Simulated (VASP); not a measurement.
# PbF2 (Fm-3m) in VASP: a series of runs, part 2 of 2

VASP 6.6.1.

## 3. Elastic constants, PBE+D3(BJ)

This run uses another cell than the first one, of 16.61 Å³/atom.

INCAR reads:

```
SYSTEM = PbF2
  ALGO = Normal
  EDIFF = 1E-8
  ENCUT = 600
  GGA = PE
  IBRION = 6
  ISIF = 3
  ISMEAR = 0
  IVDW = 12
  LASPH = .True.
  LCHARG = .False.
  LREAL = .False.
  LWAVE = .False.
  NELM = 60
  NFREE = 2
  NSW = 1
  POTIM = 0.015
  PREC = Accurate
  SIGMA = 0.01
```

KPOINTS reads:

```
k-points
0
Gamma
  8 8 8
  0 0 0
```

POSCAR reads:

```
PbF2
1.0
    0.0000000000      2.9207703229      2.9207703229
    2.9207703229      0.0000000000      2.9207703229
    2.9207703229      2.9207703229      0.0000000000
Pb F
1 2
Direct
    0.0000000000      0.0000000000      0.0000000000
    0.2500000000      0.2500000000      0.2500000000
    0.7500000000      0.7500000000      0.7500000000
```

Potentials or basis: VASP PAW PBE potentials, release 64 (Pb_d, F).

Command:

```console
$ cat potpaw_PBE.64/Pb_d/POTCAR potpaw_PBE.64/F/POTCAR > POTCAR
$ mpirun -np 1 vasp_std > vasp.out
```

OUTCAR:

```text
SYSTEM = PbF2
   EDIFF = 1E-8
   ENCUT = 600
   GGA = PE
   IBRION = 6
   ISIF = 3
   ISMEAR = 0
   IVDW = 12
   LASPH = .True.
   LREAL = .False.
   NELM = 60
   NFREE = 2
   NSW = 1
   POTIM = 0.015
   PREC = Accurate
 IVDW          = 12

 ion  position               nearest neighbor table
   1  0.000  0.000  0.000-   3 2.53   3 2.53   3 2.53   2 2.53   3 2.53   2 2.53   2 2.53   2 2.53

   2  0.250  0.250  0.250-   1 2.53   1 2.53   1 2.53   1 2.53
   3  0.750  0.750  0.750-   1 2.53   1 2.53   1 2.53   1 2.53

  LATTYP: Found a face centered cubic cell.
 ALAT       =     5.8415406458

  Lattice vectors:

 A1 = (   0.0000000000,   2.9207703229,   2.9207703229)
 A2 = (   2.9207703229,   0.0000000000,   2.9207703229)
 A3 = (   2.9207703229,   2.9207703229,   0.0000000000)

Analysis of symmetry for initial positions (statically):
=====================================================================
 Subroutine PRICEL returns:
 Original cell was already a primitive cell.

 Routine SETGRP: Setting up the symmetry group for a
 face centered cubic supercell.

 Subroutine GETGRP returns: Found 48 space group operations
 (whereof 48 operations were pure point group operations)
 out of a pool of 48 trial point group operations.

The static configuration has the point symmetry O_h .

Analysis of symmetry for dynamics (positions and initial velocities):
[... 904 lines left out ...]
      3     -12.0568      2.00000
      4     -12.0562      2.00000
      5     -12.0558      2.00000
      6     -11.9786      2.00000
[... 529 lines left out ...]
  FREE ENERGIE OF THE ION-ELECTRON SYSTEM (eV)
  ---------------------------------------------------
  free  energy   TOTEN  =       -14.7536343265 eV

  energy  without entropy=      -14.7536343265  energy(sigma->0) =      -14.75363433

 INTERNAL STRAIN TENSORS FROM STRAINED CELLS
 ============================================

 INTERNAL STRAIN TENSOR FOR ION    1 for displacements in x,y,z  (eV/Angst):
          X           Y           Z          XY          YZ          ZX
  --------------------------------------------------------------------------------
  x     0.00000     0.00000    -0.00000     0.00000    -0.00000    -0.00000
  y     0.00000     0.00000     0.00000    -0.00000    -0.00000     0.00000
  z    -0.00000     0.00000    -0.00000     0.00000     0.00000     0.00000

 INTERNAL STRAIN TENSORS FROM DISPLACED ATOMS
 ============================================

 INTERNAL STRAIN TENSOR FOR ION    1 for displacements in x,y,z  (eV/Angst):
          X           Y           Z          XY          YZ          ZX
  --------------------------------------------------------------------------------
  x     0.00000     0.00000     0.00000     0.00000     0.00000     0.00000
  y     0.00000     0.00000     0.00000     0.00000     0.00000     0.00000
  z     0.00000     0.00000     0.00000     0.00000     0.00000     0.00000

 INTERNAL STRAIN TENSOR FOR ION    3 for displacements in x,y,z  (eV/Angst):
          X           Y           Z          XY          YZ          ZX
  --------------------------------------------------------------------------------
  x     0.00000    -0.00000    -0.00000     0.00000     4.11916     0.00000
  y    -0.00000     0.00000    -0.00000     0.00000     0.00000     4.11916
  z    -0.00000    -0.00000     0.00000     4.11916     0.00000     0.00000

 Eigenvectors and eigenvalues of the dynamical matrix
 ----------------------------------------------------

   1 f  =    8.184059 THz    51.421957 2PiTHz  272.990813 cm-1    33.846532 meV
             X         Y         Z           dx          dy          dz
      0.000000  0.000000  0.000000    -0.000000    0.000000    0.000000
      1.460385  1.460385  1.460385     0.036226    0.706178   -0.000000
      4.381155  4.381155  4.381155    -0.036226   -0.706178    0.000000
[... 43 lines left out ...]
   9 f/i=    0.004185 THz     0.026295 2PiTHz    0.139596 cm-1     0.017308 meV
             X         Y         Z           dx          dy          dz
      0.000000  0.000000  0.000000    -0.057690   -0.917703   -0.015402
      1.460385  1.460385  1.460385    -0.017422   -0.277132   -0.004651
      4.381155  4.381155  4.381155    -0.017422   -0.277132   -0.004651

--------------------------------------------------------------------------------------------------------

 ELASTIC MODULI CONTR FROM IONIC RELAXATION (kBar)
 Direction    XX          YY          ZZ          XY          YZ          ZX
 --------------------------------------------------------------------------------
 XX          -0.0000     -0.0000     -0.0000      0.0000     -0.0000      0.0000
 YY          -0.0000     -0.0000     -0.0000      0.0000      0.0000     -0.0000
 ZZ          -0.0000     -0.0000     -0.0000      0.0000      0.0000      0.0000
 XY           0.0000      0.0000      0.0000   -209.5517     -0.0000      0.0000
 YZ          -0.0000      0.0000      0.0000     -0.0000   -209.5517      0.0000
 ZX           0.0000     -0.0000      0.0000      0.0000      0.0000   -209.5517
 --------------------------------------------------------------------------------

 TOTAL ELASTIC MODULI (kBar)
 Direction    XX          YY          ZZ          XY          YZ          ZX
 --------------------------------------------------------------------------------
 XX        1201.5893    709.1866    709.1866      0.0000      0.0000      0.0000
 YY         709.1866   1201.5893    709.1866      0.0000      0.0000      0.0000
 ZZ         709.1866    709.1866   1201.5893      0.0000      0.0000      0.0000
 XY           0.0000      0.0000      0.0000    218.3934     -0.0000      0.0000
 YZ           0.0000      0.0000      0.0000     -0.0000    218.3934      0.0000
 ZX           0.0000      0.0000      0.0000      0.0000      0.0000    218.3934
 --------------------------------------------------------------------------------
```

stdout:

```text
POSCAR found type information on POSCAR PbF
 POSCAR found :  2 types and       3 ions
 scaLAPACK will be used
 LDA part: xc-table for (Slater+PW92), standard interpolation
 POSCAR, INCAR and KPOINTS ok, starting setup
 FFT: planning ... GRIDC
 FFT: planning ... GRID_SOFT
 FFT: planning ... GRID
 WAVECAR not read
 entering main loop
 Found     2 degrees of freedom:
 Adding 6 more for cell shape distortion
 Finite differences POTIM= 0.01500 DOF=   8
 bond charge predicted
 Finite differences progress:
 bond charge predicted
 Finite differences progress:
 bond charge predicted
 Finite differences progress:
 bond charge predicted
 Finite differences progress:
 bond charge predicted
 Finite differences progress:
 bond charge predicted
 Finite differences progress:
 bond charge predicted
 Finite differences progress:
 bond charge predicted
 Finite differences progress:
 bond charge predicted
 Finite differences progress:
 bond charge predicted
 Finite differences progress:
 bond charge predicted
 Finite differences progress:
 bond charge predicted
 Finite differences progress:
 bond charge predicted
 Finite differences progress:
 bond charge predicted
 Finite differences progress:
 bond charge predicted
 Finite differences progress:
 bond charge predicted
 Finite differences progress:
```

Wall time 8.7 min (1 thread of Intel Xeon 6975P-C (Granite Rapids), shared host); peak memory 0.4 GiB.

Results:

```yaml
Elastic_constants_C11_C12_C44: 125, 76, 22 GPa
Voigt_bulk_modulus: 92 GPa
Highest_phonon_frequency_at_Γ_LO-TO_splitting_left_out: 273 cm⁻¹
Dispersion_energy_per_atom: -0.160 eV
```

Phonon frequencies in cm⁻¹ (negative: imaginary):
```tsv
q point	frequencies
(0.000, 0.000, 0.000)	0 0 0 143 143 143 273 273 273
```

Elastic tensor in Voigt notation (GPa, in the Cartesian axes of the cell as first typed):
```
125  76  76   0   0   0
 76 125  76   0   0   0
 76  76 125   0   0   0
  0   0   0  22   0   0
  0   0   0   0  22   0
  0   0   0   0   0  22
```

Clamped-ion elastic tensor (GPa):
```
125  76  76   0   0   0
 76 125  76   0   0   0
 76  76 125   0   0   0
  0   0   0  43   0   0
  0   0   0   0  43   0
  0   0   0   0   0  43
```

Pressure term: the cell is under a pressure of 4.7 GPa, the mean of the first three numbers on the first "in kB" line of OUTCAR. With IBRION = 6, VASP's tables follow a convention in which the nine constants of the upper-left block (C11, C12, …, C33) lack the cell's pressure, while stability, moduli and sound speeds follow from the slopes of stress against strain, which include it. So 4.7 GPa was added to those nine, and the others, such as C44, are unchanged. That makes C11 125 GPa in place of 120, and the Voigt bulk modulus 92 GPa in place of 87. The table in the OUTCAR excerpt is as VASP printed it.

Caveat: the cell is under stress, which shifts elastic constants; spin-orbit coupling is left out, which moves the levels of the heavy elements.
